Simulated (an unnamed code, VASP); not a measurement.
**SrTiO3: VASP beside the unnamed code**

```
CELL_PARAMETERS angstrom
3.71151 0.00000 0.00000
0.00000 3.90685 0.00000
0.00000 0.00000 3.90685
ATOMIC_POSITIONS crystal
Sr 0.00000 0.00000 0.00000
Ti 0.50000 0.50000 0.50000
O 0.50000 0.50000 0.00000
O 0.50000 0.00000 0.50000
O 0.00000 0.50000 0.50000
```

Change from the starting cell: uniaxial_x strain -5.0%.

Alike in both runs: task single point; functional HSE06; k mesh 4 × 4 × 4; no spin polarisation.

```csv
,VASP,unnamed code
version,VASP 6.6.1,unnamed code
potentials or method,"VASP PAW PBE potentials, release 64 (Sr_sv, Ti_sv, O)","plane waves, PAW"
plane-wave cutoff (eV),520,420
occupations,"gaussian, width 0.01 eV",fixed
valence electrons in the cell,40,40
```

```tsv
	VASP	unnamed code	unnamed code less VASP
gap on the k mesh at the Fermi level (eV)	3.34	3.38	+0.043
pressure (GPa)	10.5	9.8	-0.74
traceless stress, the component that is largest in VASP (GPa)	11.04	10.94	-0.103
```

The unnamed code's warnings: stress exchange threshold loose, stress scf threshold loose.

The k mesh is coarse, so the values compare programs but aren't converged.
